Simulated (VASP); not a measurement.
# Ti3C2 (C2/c) in VASP: single point with PBEsol

Aim: the single point of Ti3C2 with PBEsol.

Program: VASP 6.6.1. These are calculated values, not measurements. Logs are shortened: lines on timing, memory, paths and dates and some standing lists are left out, and cuts for length are marked.

## 1. The cell of the first run

The structure is monoclinic, space group C2/c (No. 15). The conventional cell has a = 3.042 Å, b = 5.269 Å, c = 15.012 Å, α = 90.00°, β = 93.43°, γ = 90.00°. Within 2.7 Å of Ti (site symmetry 1) lie 3 C at 2.04 to 2.06 Å. Within 3.1 Å of Ti (site symmetry -1) lie 6 C at 2.17 to 2.18 Å and 12 Ti at 2.92 to 3.04 Å. C (site symmetry 1) has 6 Ti at 2.04 to 2.18 Å within 2.7 Å.

## 2. Single point, PBEsol (shear of c along a, cell held: +6.0 %, then relaxed in part)

File INCAR:

```
PREC     = Accurate       # precision mode
ENCUT    = 520            # plane-wave cutoff, eV
EDIFF    = 1E-6           # SCF threshold, eV
ISMEAR   = 0              # smearing method
SIGMA    = 0.1            # smearing width, eV
LREAL    = False          # projectors in reciprocal space
LASPH    = True           # aspherical terms in the spheres
NELM     = 100            # most SCF steps
ALGO     = Fast           # electronic algorithm
ISIF     = 2              # what is computed and relaxed
LWAVE    = False          # write WAVECAR
LCHARG   = False          # write CHGCAR
GGA      = PS             # functional
NBANDS   = 55             # bands
```

File KPOINTS:

```
Automatic mesh
0
Gamma
  12 12 4
```

File POSCAR:

```
Ti3C2
1.0
    3.0420899207      0.0000000000      0.0000000000
   -1.5210449603      2.6345271519      0.0000000000
    0.8990789638      0.0000000000     14.9846493960
Ti C
6 4
Direct
    0.3874320719      0.6665693394      0.8433643275
    0.7208627324      0.3334306606      0.3433643275
    0.6125679281      0.3334306606      0.1566356725
    0.2791372676      0.6665693394      0.6566356725
    0.0000000000      0.0000000000      0.0000000000
    0.0000000000      0.0000000000      0.5000000000
    0.6955200549      0.3336124671      0.9142026433
    0.3619075878      0.6663875329      0.4142026433
    0.6380924122      0.3336124671      0.5857973567
    0.3044799451      0.6663875329      0.0857973567
```

Potentials or basis: VASP PAW PBE potentials, release 64 (Ti_sv, C).

Run with:

```
$ cat potpaw_PBE.64/Ti_sv/POTCAR potpaw_PBE.64/C/POTCAR > POTCAR
$ mpirun -np 1 vasp_std > vasp.out
```

OUTCAR:

```text
PREC = Accurate
   ENCUT = 520
   EDIFF = 1E-6
   ISMEAR = 0
   LREAL = False
   LASPH = True
   NELM = 100
   ISIF = 2
   GGA = PS

 ion  position               nearest neighbor table
   1  0.387  0.667  0.843-   7 2.04   7 2.05   7 2.06   4 2.84   5 2.92
   2  0.721  0.333  0.343-   8 2.04   8 2.05   8 2.06   3 2.84   6 2.92
   3  0.613  0.333  0.157-  10 2.04  10 2.05  10 2.06   2 2.84   5 2.92
   4  0.279  0.667  0.657-   9 2.04   9 2.05   9 2.06   1 2.84   6 2.92
   5  0.000  0.000  0.000-   7 2.17  10 2.17  10 2.18   7 2.18   7 2.18  10 2.18   1 2.92   3 2.92

   6  0.000  0.000  0.500-   9 2.17   8 2.17   9 2.18   8 2.18   8 2.18   9 2.18   2 2.92   4 2.92

   7  0.696  0.334  0.914-   1 2.04   1 2.05   1 2.06   5 2.17   5 2.18   5 2.18
   8  0.362  0.666  0.414-   2 2.04   2 2.05   2 2.06   6 2.17   6 2.18   6 2.18
   9  0.638  0.334  0.586-   4 2.04   4 2.05   4 2.06   6 2.17   6 2.18   6 2.18
  10  0.304  0.666  0.086-   3 2.04   3 2.05   3 2.06   5 2.17   5 2.18   5 2.18

  LATTYP: Found a base centered monoclinic cell.
 ALAT       =     3.0420899207
 B/A-ratio  =     1.7320508076
 C/A-ratio  =     4.9346330729
 COS(beta)  =    -0.0598922907

  Lattice vectors:

 A1 = (  -1.5210449603,   2.6345271519,   0.0000000000)
 A2 = (  -1.5210449604,  -2.6345271519,   0.0000000000)
 A3 = (   0.8990789638,   0.0000000000,  14.9846493960)

Analysis of symmetry for initial positions (statically):
=====================================================================
 Subroutine PRICEL returns:
 Original cell was already a primitive cell.

 Routine SETGRP: Setting up the symmetry group for a
 base centered monoclinic supercell.

 Subroutine GETGRP returns: Found  4 space group operations
 (whereof  2 operations were pure point group operations)
 out of a pool of  4 trial point group operations.

The static configuration has the point symmetry S_2 .
 The point group associated with its full space group is C_2h.

Analysis of symmetry for dynamics (positions and initial velocities):
=====================================================================
 Subroutine PRICEL returns:
 Original cell was already a primitive cell.

 Routine SETGRP: Setting up the symmetry group for a
 base centered monoclinic supercell.

 Subroutine GETGRP returns: Found  4 space group operations
 (whereof  2 operations were pure point group operations)
 out of a pool of  4 trial point group operations.

The dynamic configuration has the point symmetry S_2 .
 The point group associated with its full space group is C_2h.

 Subroutine INISYM returns: Found  4 space group operations
 (whereof  2 operations are pure point group operations),
 and found     1 'primitive' translations

----------------------------------------------------------------------------------------

                                     Primitive cell

  volume of cell :     120.0940

  direct lattice vectors                    reciprocal lattice vectors
     3.042089921  0.000000000  0.000000000     0.328721381  0.189787378 -0.019723283
    -1.521044960  2.634527152  0.000000000     0.000000000  0.379574756  0.000000000
     0.899078964  0.000000000 14.984649396     0.000000000  0.000000000  0.066734961

  length of vectors
     3.042089921  3.042089921 15.011597533     0.380086836  0.379574756  0.066734961

  position of ions in fractional coordinates (direct lattice)
     0.387432072  0.666569339  0.843364327
     0.720862732  0.333430661  0.343364327
     0.612567928  0.333430661  0.156635673
     0.279137268  0.666569339  0.656635673
     0.000000000  0.000000000  0.000000000
     0.000000000  0.000000000  0.500000000
     0.695520055  0.333612467  0.914202643
     0.361907588  0.666387533  0.414202643
     0.638092412  0.333612467  0.585797357
     0.304479945  0.666387533  0.085797357

  ion indices of the primitive-cell ions
   primitive index   ion index
                 1           1
                 2           2
                 3           3
                 4           4
                 5           5
                 6           6
                 7           7
                 8           8
                 9           9
                10          10

----------------------------------------------------------------------------------------

 KPOINTS: Automatic mesh

Automatic generation of k-mesh.
 Grid dimensions read from file:
 generate k-points for:   12   12    4

 Generating k-lattice:

  Cartesian coordinates                     Fractional coordinates (reciprocal lattice)
     0.027393448  0.015815615 -0.001643607     0.083333333  0.000000000  0.000000000
     0.000000000  0.031631230  0.000000000     0.000000000  0.083333333  0.000000000
     0.000000000  0.000000000  0.016683740     0.000000000  0.000000000  0.250000000

  Length of vectors
     0.031673903  0.031631230  0.016683740

  Shift w.r.t. Gamma in fractional coordinates (k-lattice)
     0.000000000  0.000000000  0.000000000

 Subroutine IBZKPT returns following result:
 ===========================================

 Found    164 irreducible k-points:

 Following reciprocal coordinates:
            Coordinates               Weight
  0.000000  0.000000  0.000000      1.000000
  0.083333  0.000000 -0.000000      4.000000
  0.166667 -0.000000  0.000000      4.000000
  0.250000  0.000000 -0.000000      4.000000
  0.333333 -0.000000 -0.000000      4.000000
  0.416667  0.000000  0.000000      4.000000
[... 16 lines left out ...]
  0.333333  0.166667 -0.000000      4.000000
  0.416667  0.166667  0.000000      4.000000
 [... further k-points ...]
   k-points           NKPTS =    164   k-points in BZ     NKDIM =    164   number of bands    NBANDS=     55
   number of dos      NEDOS =    301   number of ions     NIONS =     10
   total plane-waves  NPLWV =  64512
   dimension x,y,z NGX =    24 NGY =   24 NGZ =  112
   dimension x,y,z NGXF=    48 NGYF=   48 NGZF=  224
   ions per type =               6   4
   NGX,Y,Z   is equivalent  to a cutoff of  13.12, 13.12, 12.40 a.u.
   NGXF,Y,Z  is equivalent  to a cutoff of  26.23, 26.23, 24.81 a.u.
 SYSTEM =  unknown system
   PREC   = accura    normal or accurate (medium, high low for compatibility)
   ISTART =      0    job   : 0-new  1-cont  2-samecut
   ICHARG =      2    charge: 1-file 2-atom 10-const
   ISPIN  =      1    spin polarized calculation?
   LNONCOLLINEAR =      F non collinear calculations
   LSORBIT =      F    spin-orbit coupling
   LASPH  =      T    aspherical Exc in radial PAW
   ENCUT  =  520.0 eV  38.22 Ry    6.18 a.u.   5.66  5.66 27.91*2*pi/ulx,y,z
   NELM   =    100;   NELMIN=  2; NELMDL= -5     # of ELM steps
   EDIFF  = 0.1E-05   stopping-criterion for ELM
   LREAL  =      F    real-space projection
   EDIFFG = 0.1E-04   stopping-criterion for IOM
   NSW    =      0    number of steps for IOM
   IBRION =     -1    ionic relax: 0-MD 1-quasi-New 2-CG
   NFREE  =      0    steps in history (QN), initial steepest desc. (CG)
   ISIF   =      2    stress and relaxation
   ISYM   =      2    0-nonsym 1-usesym 2-fastsym
   POTIM  = 0.5000    time-step for ionic-motion
   TEBEG  =    0.0;   TEEND  =   0.0 temperature during run
   PSTRESS=    0.0 pullay stress
   NELECT =      88.0000    total number of electrons
   NUPDOWN=      -1.0000    fix difference up-down
   EMIN   =  10.00;   EMAX   =-10.00  energy-range for DOS
   EFERMI =   0.00;   METHOD = LEGACY
   ISMEAR =     0;   SIGMA  =   0.10  broadening in eV -4-tet -1-fermi 0-gaus
   EFERMI_NEDOS =   21; number of points for ismear=-14 and -15
   IALGO  =     68    algorithm
   IMIX   =      4    mixing-type and parameters
     AMIX     =   0.40;   BMIX     =  1.00
     AMIX_MAG =   1.60;   BMIX_MAG =  1.00
  volume/ion in A,a.u.               =      12.01        81.04
  Fermi-wavevector in a.u.,A,eV,Ry     =   1.475917  2.789079 29.637995  2.178331
  Thomas-Fermi vector in A             =   2.590508
   LORBIT       =      0    0 simple, 1 ext, 2 COOP (PROOUT), +10 PAW based schemes
   GGA     = PS    functional components
   LHFCALC =     F    Hartree Fock is set to
   AEXX    =    0.0000 exact exchange contribution
   IVDW    =     0    specifies the selected vdW correction
   LEPSILON=     F    determine dielectric tensor
   LRPA    =     F    only Hartree local field effects (RPA)
 non-spin polarized calculation
 RMM-DIIS sequential band-by-band and
 Gauss-broadening in eV      SIGMA  =   0.10
  energy-cutoff  :      520.00
  volume of cell :      120.09
 maximum number of plane-waves:      3261
   NGX = 11   NGY = 11   NGZ = 55

 number of electron      87.9999997 magnetization

 Free energy of the ion-electron system (eV)
  ---------------------------------------------------
  ext. energy  EPLUGINS =         0.00000000
  ---------------------------------------------------
  free energy    TOTEN  =       -96.28628309 eV

  energy without entropy =      -96.27125316  energy(sigma->0) =      -96.27876812

 E-fermi :   8.7739     XC(G=0): -12.1931

 val. band max:        8.7632658080   @ k =  -0.1667   0.0833   0.5000
 cond. band min:       8.7779389974   @ k =   0.2500   0.1667  -0.0000
 fundamental gap:      0.0146731894
 Fermi energy:         8.7738992485

 k-point     1 :       0.0000    0.0000    0.0000
  band No.  band energies     occupation
      1     -47.8751      2.00000
      2     -47.8655      2.00000
      3     -47.8486      2.00000
      4     -47.8375      2.00000
      5     -47.6592      2.00000
      6     -47.6577      2.00000
[... 47 lines left out ...]
     54      10.5232      0.00000
     55      12.3977      0.00000

 k-point     2 :       0.0833    0.0000   -0.0000
  band No.  band energies     occupation
      1     -47.8709      2.00000
      2     -47.8619      2.00000
      3     -47.8445      2.00000
      4     -47.8340      2.00000
      5     -47.6561      2.00000
      6     -47.6547      2.00000
[... 47 lines left out ...]
     54      10.4250      0.00000
     55      10.6296      0.00000

 k-point     3 :       0.1667   -0.0000    0.0000
  band No.  band energies     occupation
      1     -47.8596      2.00000
      2     -47.8520      2.00000
      3     -47.8332      2.00000
      4     -47.8245      2.00000
      5     -47.6478      2.00000
      6     -47.6466      2.00000
[... 1152 lines left out ...]
 k-point    23 :       0.3333    0.1667   -0.0000
  band No.  band energies     occupation
      1     -47.8127      2.00000
      2     -47.8115      2.00000
      3     -47.7866      2.00000
      4     -47.7853      2.00000
      5     -47.6137      2.00000
      6     -47.6133      2.00000
[... 47 lines left out ...]
     54      11.5674      0.00000
     55      11.9143      0.00000

 k-point    24 :       0.4167    0.1667    0.0000
  band No.  band energies     occupation
      1     -47.8089      2.00000
      2     -47.8084      2.00000
      3     -47.7830      2.00000
      4     -47.7823      2.00000
      5     -47.6111      2.00000
      6     -47.6107      2.00000
[... 47 lines left out ...]
     54      11.7339      0.00000
     55      11.7775      0.00000

 [... further k-points ...]
[... 5 lines left out ...]
  --------------------------------------------------------------------------------------
  -------------------------------------------------------------------------------------
  Total        0.4917203     -0.0857867     -0.9049121     -0.0000000      0.0000000      1.4005246
  in kB        6.5600544     -1.1444832    -12.0724571     -0.0000000      0.0000000     18.6844362
  external PRESSURE =      -2.2189620 kB  Pullay stress =       0.0000000 kB

 VOLUME and BASIS-vectors are now :
 -----------------------------------------------------------------------------
  energy-cutoff  :      520.00
  volume of cell :      120.09
      direct lattice vectors                 reciprocal lattice vectors
     3.042089921  0.000000000  0.000000000     0.328721381  0.189787378 -0.019723283
    -1.521044960  2.634527152  0.000000000     0.000000000  0.379574756  0.000000000
     0.899078964  0.000000000 14.984649396     0.000000000  0.000000000  0.066734961

 POSITION                                       TOTAL-FORCE (eV/Angst)
 -----------------------------------------------------------------------------------
      0.92297      1.75610     12.63752        -0.001649      0.000751     -0.026556
      1.99448      0.87843      5.14519        -0.001649     -0.000751     -0.026556
      1.49715      0.87843      2.34713         0.001649     -0.000751      0.026556
      0.42565      1.75610      9.83946         0.001649      0.000751      0.026556
      0.00000      0.00000      0.00000        -0.000000      0.000000      0.000000
      0.44954      0.00000      7.49232        -0.000000      0.000000      0.000000
      2.43034      0.87891     13.69901         0.000136     -0.000697      0.000758
      0.45975      1.75562      6.20668         0.000136      0.000697      0.000758
      1.96037      0.87891      8.77797        -0.000136     -0.000697     -0.000758
     -0.01021      1.75562      1.28564        -0.000136      0.000697     -0.000758
 -----------------------------------------------------------------------------------
    total drift:                               -0.000000      0.000000     -0.000000

  FREE ENERGIE OF THE ION-ELECTRON SYSTEM (eV)
  ---------------------------------------------------
  free  energy   TOTEN  =       -96.2862830878 eV

  energy  without entropy=      -96.2712531581  energy(sigma->0) =      -96.27876812
```

Wall time 2.1 h (1 thread of Oxide Virtual Turin-like, shared host); peak memory 0.77 GiB.

What came out:

- Free energy: -96.2863 eV
- Pressure: -0.2 GPa
- Largest force: 0.027 eV/Å
- Band gap on the k mesh: zero (bands 44 and 45 overlap by 0.62 eV)

Forces in eV/Å, atoms in the order of the input:
```
Ti  -0.002  0.001 -0.027
Ti  -0.002 -0.001 -0.027
Ti   0.002 -0.001  0.027
Ti   0.002  0.001  0.027
Ti   0.000  0.000  0.000
Ti   0.000  0.000  0.000
C    0.000 -0.001  0.001
C    0.000  0.001  0.001
C    0.000 -0.001 -0.001
C    0.000  0.001 -0.001
```

Caveat: the cell differs from its parent crystal (shear of c along a, cell held: +6.0 %, then relaxed in part); the PAW data sets were made with another functional, which shifts forces and pressure a little.
